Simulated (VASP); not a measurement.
# ScF3 (Pm-3m) in VASP: further runs

Runs on ScF3. Level: LDA. Tasks: single point, relaxation of cell and atoms.

Program: VASP 6.6.1. These are calculated values, not measurements. Logs are shortened: lines on timing, memory, paths and dates and some standing lists are left out, and cuts for length are marked.

### Step 1. The cell of the first run

It takes space group Pm-3m (No. 221, cubic). Conventional cell: a = 3.973 Å, b = 3.973 Å, c = 3.973 Å, α = 90.00°, β = 90.00°, γ = 90.00°. Within 2.6 Å of Sc (site symmetry m-3m) lie 6 F at 1.99 Å. Within 2.6 Å of F (site symmetry 4/mmm) lie 2 Sc at 1.99 Å.

### Step 2. Single point, LDA

The input, INCAR:

```
SYSTEM = ScF3
PREC = Accurate
ENCUT = 600
EDIFF = 1E-6
ISMEAR = 0
SIGMA = 0.02
LREAL = .FALSE.
LASPH = .TRUE.
NELM = 120
ALGO = Normal
ISIF = 2
LWAVE = .FALSE.
LCHARG = .FALSE.
GGA = CA
NBANDS = 24
GGA_COMPAT = .FALSE.
```

The input, KPOINTS:

```
Automatic mesh
0
G
  5 5 5
  0 0 0
```

The input, POSCAR:

```
ScF3
1.0
    3.9731103536      0.0000000000      0.0000000000
    0.0000000000      3.9731103536      0.0000000000
    0.0000000000      0.0000000000      3.9731103536
Sc F
1 3
Direct
    0.0000000000      0.0000000000      0.0000000000
    0.5000000000      0.0000000000      0.0000000000
    0.0000000000      0.0000000000      0.5000000000
    0.0000000000      0.5000000000      0.0000000000
```

Potentials or basis: VASP PAW LDA potentials, release 64 (Sc_sv, F).

On the command line:

```console
$ cat potpaw_LDA.64/Sc_sv/POTCAR potpaw_LDA.64/F/POTCAR > POTCAR
$ mpirun -np 1 vasp_std > vasp.out
```

OUTCAR:

```text
SYSTEM = ScF3
   PREC = Accurate
   ENCUT = 600
   EDIFF = 1E-6
   ISMEAR = 0
   LREAL = .FALSE.
   LASPH = .TRUE.
   NELM = 120
   ISIF = 2
   GGA = CA

 ion  position               nearest neighbor table
   1  0.000  0.000  0.000-   2 1.99   3 1.99   4 1.99   3 1.99   4 1.99   2 1.99
   2  0.500  0.000  0.000-   1 1.99   1 1.99
   3  0.000  0.000  0.500-   1 1.99   1 1.99
   4  0.000  0.500  0.000-   1 1.99   1 1.99

  LATTYP: Found a simple cubic cell.
 ALAT       =     3.9731103536

  Lattice vectors:

 A1 = (   3.9731103536,   0.0000000000,   0.0000000000)
 A2 = (   0.0000000000,   3.9731103536,   0.0000000000)
 A3 = (   0.0000000000,   0.0000000000,   3.9731103536)

Analysis of symmetry for initial positions (statically):
=====================================================================
 Subroutine PRICEL returns:
 Original cell was already a primitive cell.

 Routine SETGRP: Setting up the symmetry group for a
 simple cubic supercell.

 Subroutine GETGRP returns: Found 48 space group operations
 (whereof 48 operations were pure point group operations)
 out of a pool of 48 trial point group operations.

The static configuration has the point symmetry O_h .

Analysis of symmetry for dynamics (positions and initial velocities):
=====================================================================
 Subroutine PRICEL returns:
 Original cell was already a primitive cell.

 Routine SETGRP: Setting up the symmetry group for a
 simple cubic supercell.

 Subroutine GETGRP returns: Found 48 space group operations
 (whereof 48 operations were pure point group operations)
 out of a pool of 48 trial point group operations.

The dynamic configuration has the point symmetry O_h .

 Subroutine INISYM returns: Found 48 space group operations
 (whereof 48 operations are pure point group operations),
 and found     1 'primitive' translations

----------------------------------------------------------------------------------------

                                     Primitive cell

  volume of cell :      62.7180

  direct lattice vectors                    reciprocal lattice vectors
     3.973110354  0.000000000  0.000000000     0.251691977  0.000000000  0.000000000
     0.000000000  3.973110354  0.000000000     0.000000000  0.251691977  0.000000000
     0.000000000  0.000000000  3.973110354     0.000000000  0.000000000  0.251691977

  length of vectors
     3.973110354  3.973110354  3.973110354     0.251691977  0.251691977  0.251691977
[... 70 lines left out ...]
   EDIFF  = 0.1E-05   stopping-criterion for ELM
   LREAL  =      F    real-space projection
   EDIFFG = 0.1E-04   stopping-criterion for IOM
   NSW    =      0    number of steps for IOM
   IBRION =     -1    ionic relax: 0-MD 1-quasi-New 2-CG
   NFREE  =      0    steps in history (QN), initial steepest desc. (CG)
   ISIF   =      2    stress and relaxation
   ISYM   =      2    0-nonsym 1-usesym 2-fastsym
   POTIM  = 0.5000    time-step for ionic-motion
   TEBEG  =    0.0;   TEEND  =   0.0 temperature during run
   PSTRESS=    0.0 pullay stress
   NELECT =      32.0000    total number of electrons
   NUPDOWN=      -1.0000    fix difference up-down
   EMIN   =  10.00;   EMAX   =-10.00  energy-range for DOS
   EFERMI =   0.00;   METHOD = LEGACY
   ISMEAR =     0;   SIGMA  =   0.02  broadening in eV -4-tet -1-fermi 0-gaus
   EFERMI_NEDOS =   21; number of points for ismear=-14 and -15
   IALGO  =     38    algorithm
   IMIX   =      4    mixing-type and parameters
     AMIX     =   0.40;   BMIX     =  1.00
     AMIX_MAG =   1.60;   BMIX_MAG =  1.00
  volume/ion in A,a.u.               =      15.68       105.81
  Fermi-wavevector in a.u.,A,eV,Ry     =   1.308160  2.472064 23.283413  1.711283
  Thomas-Fermi vector in A             =   2.438846
   LORBIT       =      0    0 simple, 1 ext, 2 COOP (PROOUT), +10 PAW based schemes
   GGA     = CA    functional components
   LHFCALC =     F    Hartree Fock is set to
   AEXX    =    0.0000 exact exchange contribution
   IVDW    =     0    specifies the selected vdW correction
   LEPSILON=     F    determine dielectric tensor
   LRPA    =     F    only Hartree local field effects (RPA)
 non-spin polarized calculation
 Gauss-broadening in eV      SIGMA  =   0.02
  energy-cutoff  :      600.00
  volume of cell :       62.72
 maximum number of plane-waves:      2103
 NGX is ok and might be reduce to    32

 number of electron      32.0000001 magnetization

 Free energy of the ion-electron system (eV)
  ---------------------------------------------------
  ext. energy  EPLUGINS =         0.00000000
  ---------------------------------------------------
  free energy    TOTEN  =       -29.59192374 eV

  energy without entropy =      -29.59192374  energy(sigma->0) =      -29.59192374

 E-fermi :  -3.6895     XC(G=0):  -9.0053

 val. band max:       -3.7907817469   @ k =   0.4000   0.4000   0.4000
 cond. band min:       2.6060668514   @ k =   0.0000   0.0000   0.0000
 fundamental gap:      6.3968485983
 Fermi energy:        -3.6894747890

 k-point     1 :       0.0000    0.0000    0.0000
  band No.  band energies     occupation
      1     -48.8057      2.00000
      2     -27.8733      2.00000
      3     -27.8733      2.00000
      4     -27.8733      2.00000
      5     -23.4461      2.00000
      6     -23.1593      2.00000
[... 259 lines left out ...]
     23       9.9775      0.00000
     24      10.8101      0.00000

------------------------ aborting loop because EDIFF is reached ----------------------------------------

  FORCE on cell =-STRESS in cart. coord.  units (eV):
  Direction    XX          YY          ZZ          XY          YZ          ZX
  --------------------------------------------------------------------------------------
  -------------------------------------------------------------------------------------
  Total        0.2397781      0.2397781      0.2397781     -0.0000000     -0.0000000      0.0000000
  in kB        6.1253130      6.1253130      6.1253130     -0.0000000     -0.0000000      0.0000000
  external PRESSURE =       6.1253130 kB  Pullay stress =       0.0000000 kB

 VOLUME and BASIS-vectors are now :
 -----------------------------------------------------------------------------
  energy-cutoff  :      600.00
  volume of cell :       62.72
      direct lattice vectors                 reciprocal lattice vectors
     3.973110354  0.000000000  0.000000000     0.251691977  0.000000000  0.000000000
     0.000000000  3.973110354  0.000000000     0.000000000  0.251691977  0.000000000
     0.000000000  0.000000000  3.973110354     0.000000000  0.000000000  0.251691977

 POSITION                                       TOTAL-FORCE (eV/Angst)
 -----------------------------------------------------------------------------------
      0.00000      0.00000      0.00000         0.000000      0.000000      0.000000
      1.98656      0.00000      0.00000         0.000000      0.000000      0.000000
      0.00000      0.00000      1.98656         0.000000      0.000000      0.000000
      0.00000      1.98656      0.00000         0.000000      0.000000      0.000000
 -----------------------------------------------------------------------------------
    total drift:                                0.000000      0.000000     -0.000000

  FREE ENERGIE OF THE ION-ELECTRON SYSTEM (eV)
  ---------------------------------------------------
  free  energy   TOTEN  =       -29.5919237386 eV

  energy  without entropy=      -29.5919237386  energy(sigma->0) =      -29.59192374
```

It took 14 s on 1 thread of Intel Xeon (Emerald Rapids), shared host; peak memory 0.16 GiB.

What came out:

```yaml
Free_energy: -29.5919 eV
Pressure: 0.6 GPa
Band_gap_on_the_k_mesh: 6.40 eV (least direct gap 6.87 eV)
```

Levels at points of the mesh, in eV from the valence-band top:
| k point | band 14 | band 15 | band 16 | band 17 | band 18 | band 19 |
| --- | --- | --- | --- | --- | --- | --- |
| (0.00, 0.00, 0.00) | -0.47 | -0.47 | -0.47 | 6.40 | 6.40 | 6.40 |

Caveat: an odd mesh through Γ misses points on the zone boundary, where band edges can lie.

### Step 3. Relaxation of cell and atoms, LDA

This run uses another cell than the first one, of 21.01 Å³/atom.

The input, INCAR:

```
PREC = Accurate ; ENCUT = 600
EDIFF = 1E-7 ; ISMEAR = 0
SIGMA = 0.02 ; LREAL = False
LASPH = True ; NELM = 120
ALGO = Normal ; ISIF = 3
LWAVE = False ; LCHARG = False
IBRION = 2 ; NSW = 60
EDIFFG = -0.01 ; GGA_COMPAT = False
NELMIN = 4
```

The input, KPOINTS:

```
regular mesh
0
Gamma
  5 5 5
```

The input, POSCAR:

```
ScF3
1.0
    4.3800000000      0.0000000000      0.0000000000
    0.0000000000      4.3800000000      0.0000000000
    0.0000000000      0.0000000000      4.3800000000
Sc F
1 3
Direct
    0.0000000000      0.0000000000      0.0000000000
    0.5000000000      0.0000000000      0.0000000000
    0.0000000000      0.0000000000      0.5000000000
    0.0000000000      0.5000000000      0.0000000000
```

Potentials or basis: VASP PAW LDA potentials, release 64 (Sc_sv, F).

On the command line:

```console
$ cat potpaw_LDA.64/Sc_sv/POTCAR potpaw_LDA.64/F/POTCAR > POTCAR
$ mpirun -np 1 vasp_std > vasp.out
```

It used 34 s of CPU time on 1 thread of Intel(R) Xeon(R) Processor (Emerald Rapids) (shared host).

The run converged. Its results:

```yaml
Free_energy: -29.6469 eV
Relaxed_volume: 15.76 Å³/atom
Relaxed_cell: a = 3.980 Å, b = 3.980 Å, c = 3.980 Å, α = 90.00°, β = 90.00°, γ = 90.00°
Space_group_after_relaxing_to_0.1_Å: Pm-3m (No. 221)
Energy_gained_by_relaxing: 346.8 meV/atom
Ionic_steps: 3
Pressure_after_relaxing: 0.1 GPa
Band_gap_on_the_k_mesh: 6.37 eV (least direct gap 6.85 eV)
```

The path:
```
step  energy change (eV)  largest force (eV/Å)  pressure (GPa)  volume (Å³)
   1              0.0000                0.0000          -16.25        84.03
   2             -1.3541                0.0000            4.59        60.68
   3             -1.3871                0.0000            0.06        63.04
```

Final structure:
```
CELL_PARAMETERS angstrom
3.97994 0.00000 0.00000
0.00000 3.97994 0.00000
0.00000 0.00000 3.97994
ATOMIC_POSITIONS crystal
Sc 0.00000 0.00000 0.00000
F 0.50000 0.00000 0.00000
F 0.00000 0.00000 0.50000
F 0.00000 0.50000 0.00000
```

Levels at points of the mesh, in eV from the valence-band top:
```
           k point  band 12  band 13  band 14  band 15  band 16  band 17  band 18  band 19  band 20
(0.00, 0.00, 0.00)    -0.55    -0.55    -0.47    -0.47    -0.47     6.37     6.37     6.37     7.73
```

Caveat: the volume moved by over 15 % at a fixed basis, so the end points are rough; an odd mesh through Γ misses points on the zone boundary, where band edges can lie.
